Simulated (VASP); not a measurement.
Here is a VASP 6.6.1 calculation.

The input INCAR:

```
PREC = Accurate
ENCUT = 600
EDIFF = 1E-6
ISMEAR = 0
SIGMA = 0.05
LREAL = F
LASPH = T
NELM = 120
ALGO = Normal
ISIF = 2
LWAVE = F
LCHARG = F
GGA = PE
IVDW = 13
NBANDS = 16
GGA_COMPAT = F
```

The input KPOINTS:

```
Automatic mesh
0
Gamma
  12 12 6
```

File POSCAR:

```
BN
1.0
    2.5190933333      0.0000000000      0.0000000000
   -1.2595466667      2.1815984000      0.0000000000
    0.0000000000      0.0000000000      4.2555515517
B N
2 2
Direct
    0.6666666667      0.3333333333      0.0000000000
    0.3333333333      0.6666666667      0.5000000000
    0.6666666667      0.3333333333      0.3750000000
    0.3333333333      0.6666666667      0.8750000000
```

Potentials or basis: VASP PAW PBE potentials, release 64 (B, N).

Run with:

```console
$ cat potpaw_PBE.64/B/POTCAR potpaw_PBE.64/N/POTCAR > POTCAR
$ mpirun -np 1 vasp_std > vasp.out
```

Question: What does it give for the band gap on the k mesh?

Answer: 5.13 eV (least direct gap 7.96 eV).

Question: Estimate the largest force.

Answer: 0.067 eV/Å.

Forces in eV/Å, atoms in the order of the input:
```
B    0.000  0.000  0.067
B    0.000  0.000  0.067
N    0.000  0.000 -0.067
N    0.000  0.000 -0.067
```

 A k mesh can miss the band edges.

Cost: the PBE+D4 single point behind this (4 atoms in its input) took 24 s of wall time on one MPI rank of Intel Xeon (Emerald Rapids). The host was shared, so the time is rough.
